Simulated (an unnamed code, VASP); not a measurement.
**La3Si2O in VASP and in the unnamed code**

Contents of INCAR:

```
ALGO = Fast
EDIFF = 1E-6
EDIFFG = -0.01
ENCUT = 600
GGA = PE
IBRION = 2
ISIF = 3
ISMEAR = 0
LASPH = T
LCHARG = F
LREAL = F
LWAVE = F
NELM = 80
NSW = 100
PREC = Accurate
SIGMA = 0.1
```

KPOINTS

```
k-points
0
Gamma
  6 6 10
```

POSCAR

```
La3Si2O
1.0
    3.7183845758     -7.3248638817      0.0000000000
    3.7183845758      7.3248638817      0.0000000000
    0.0000000000      0.0000000000      4.3608489817
La Si O
3 2 1
Direct
    0.0000000000      0.5000000000      0.0000000000
    0.5000000000      0.0000000000      0.0000000000
    0.5000000000      0.5000000000      0.0000000000
    0.6652028812      0.3347971188      0.5000000000
    0.3347971188      0.6652028812      0.5000000000
    0.5000000000      0.5000000000      0.5000000000
```

Input for the unnamed code:

```yaml
crystal:
  lattice:
    - [3.7183845758, -7.3248638817, 0.0]
    - [3.7183845758, 7.3248638817, 0.0]
    - [0.0, 0.0, 4.3608489817]
  atoms:
    - { symbol: La, position: [0.0, 0.5, 0.0] }
    - { symbol: La, position: [0.5, 0.0, 0.0] }
    - { symbol: La, position: [0.5, 0.5, 0.0] }
    - { symbol: Si, position: [0.6652028812, 0.3347971188, 0.5] }
    - { symbol: Si, position: [0.3347971188, 0.6652028812, 0.5] }
    - { symbol: O, position: [0.5, 0.5, 0.5] }
basis:
  ecutwfc: 420
kpoints:
  mp_grid: { grid: [6, 6, 10] }
hamiltonian:
  xc: pbe
scf:
  occupations: { method: gaussian, width: 0.1 }
output:
  forces: true
  stress: true
  eigenvalues: true
relax:
  adjacent_minimum: "off"
  f_tol: 0.01
  max_steps: 80
  cell: { stress_tol: 0.05 }
```

Alike in both runs: task relaxation of cell and atoms; functional PBE; k mesh 6 × 6 × 10; occupations gaussian, width 0.1 eV; no spin polarisation.

|  | VASP | unnamed code |
| --- | --- | --- |
| version | VASP 6.6.1 | unnamed code |
| potentials or method | VASP PAW PBE potentials, release 64 (La, Si, O) | scalar-relativistic, plane waves, PAW |
| plane-wave cutoff (eV) | 600 | 420 |
| valence electrons in the cell | 47 | 47 |

|  | VASP | unnamed code | unnamed code less VASP |
| --- | --- | --- | --- |
| gap on the k mesh at the Fermi level, each at its own relaxed structure (eV) | none | none | - |
| relaxed volume (Å³/atom) | 39.52 | 39.59 | +0.071 |
| relaxed length of the cell vector where the two differ most in proportion (Å) | 8.209 | 8.215 | +0.0053 |

A gap of «none» marks a metal or a gap that the smearing closes.

Neither program's run includes spin-orbit coupling.

Cost of the runs:

|  | VASP | unnamed code |
| --- | --- | --- |
| wall time | not given | 105 s |
| run on | 1 core | 1 thread |
| processor | virtual AMD Turin | Arm Neoverse V1 |
| launch command | `mpirun -np 1 vasp_std > vasp.out` | `dft run input.yaml --threads 1 --pin off --max-ram 2560MiB --backend cpu --events-out ev --progress --plain --runs-dir out` |

Each run was timed once on a shared host, so it is rough. The unnamed code's time covers its whole relaxation, of 2 steps. The unnamed code was a development build.
